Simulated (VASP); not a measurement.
The system is CuO.

```xyz
4
Lattice="1.9910 -2.1536 0.0000 1.9910 2.1536 0.0000 0.0000 0.0000 5.1559" Properties=species:S:1:pos:R:3 pbc="T T T"
Cu    0.9955    1.0768    0.0000
Cu    0.9955   -1.0768    2.5780
O     1.9910    0.0000    1.2890
O     1.9910    0.0000    3.8669
```

* Program: VASP 6.6.1
* Task: relaxation of cell and atoms
* Functional: PBE
* Potentials or basis: VASP PAW PBE potentials, release 64 (Cu, O)
* Cutoff: 600 eV
* k mesh: 14 × 14 × 8
* Occupations: gaussian, width 0.1 eV
* Spin: no spin polarisation

At the start: pressure 2.0 GPa; volume 11.05 Å³/atom.

Task: How do energy, volume and symmetry change on relaxing?

Result: Over 20 steps the energy falls by 2.6 meV/atom and the volume is 11.24 Å³/atom (+1.7 %); space group Cccm (No. 66, to 0.1 Å) before, P4_2/mmc (No. 131, to 0.1 Å).

Step by step:
```csv
step,energy change (eV),largest force (eV/Å),pressure (GPa),volume (Å³)
1,0.0000,0.0000,1.97,44.21
2,-0.0030,0.0000,-0.95,45.09
3,-0.0038,0.0000,-0.09,44.81
4,-0.0046,0.0000,-0.18,44.85
5,-0.0057,0.0000,-0.27,44.92
6,-0.0063,0.0000,0.01,45.05
7,-0.0069,0.0000,-0.29,45.09
8,-0.0082,0.0000,-0.40,45.20
9,-0.0084,0.0000,-0.92,45.42
10,-0.0087,0.0000,-0.87,45.34
11,-0.0096,0.0000,-0.25,45.19
12,-0.0098,0.0000,-0.60,45.17
13,-0.0100,0.0000,-0.19,45.11
14,-0.0102,0.0000,0.20,45.01
15,-0.0102,0.0000,-0.01,45.03
16,-0.0102,0.0000,-0.22,45.02
17,-0.0103,0.0000,-0.14,44.99
18,-0.0104,0.0000,0.40,44.90
19,-0.0104,0.0000,0.31,44.93
20,-0.0104,0.0000,0.05,44.96
```

Final structure:
```
CELL_PARAMETERS angstrom
2.08721 -2.08768 0.00000
2.08721 2.08768 0.00000
0.00000 0.00000 5.15950
ATOMIC_POSITIONS crystal
Cu 0.00000 0.50000 0.00000
Cu 0.50000 0.00000 0.50000
O 0.50000 0.50000 0.25000
O 0.50000 0.50000 0.75000
```

Cost: the PBE cell relaxation behind this (4 atoms in its input) needed 73 min of wall time on one MPI rank of virtual AMD Turin. Launch command: `mpirun -np 1 vasp_std > vasp.out`. The host was shared, so the time is rough.
